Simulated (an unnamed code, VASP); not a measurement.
# WSe2: VASP beside the unnamed code

```
W Se
1.0
     3.31411    0.00000    0.00000
    -1.65706    2.87011    0.00000
     0.00000    0.00000   30.51286
W Se
1 2
Direct
  0.66667 0.33333 0.43773
  0.33333 0.66667 0.49216
  0.33333 0.66667 0.38331
```

Alike in both runs: functional r2SCAN; k mesh 12 × 12 × 1; occupations gaussian, width 0.02 eV; no spin polarisation.

The unnamed code relaxed the structure, and its values are those at the end. VASP's run is a single point on that final structure, the one shown.

```csv
,VASP,unnamed code
version,VASP 6.6.1,unnamed code
potentials or method,"VASP PAW PBE potentials, release 64 (W_sv, Se), cutoff 440 eV","plane-wave PAW, scalar-relativistic"
valence electrons in the cell,26,46
```

VASP gave:

- gap on the k mesh at the Fermi level (eV): 1.64
- rms of the force components (eV/Å): 0.024

**Question.** What did the unnamed code give for the same quantities?

**Answer.** gap on the k mesh at the Fermi level (eV): 1.65; rms of the force components (eV/Å): 0.000.

VASP's potentials were made for PBE, not for r2SCAN. VASP's potentials hold 26 valence electrons a cell and the unnamed code's 46, so a difference there can come from the potentials and not from the codes. The unnamed code's warnings: slab cell height set.

Neither program's run includes spin-orbit coupling.

Cost of the runs:

- unnamed code: 143 s of wall time on 2 threads of an Intel Xeon at 2.3 GHz, started by `dft run input.yaml --threads 2 --pin off --max-ram 4096MiB --backend cpu --events-out ev --progress --plain --runs-dir out`.

Each run was timed once on a shared host, so it is rough. The unnamed code's time covers its whole relaxation, of 5 steps. The unnamed code was a development build. These times show the scale of the cost.
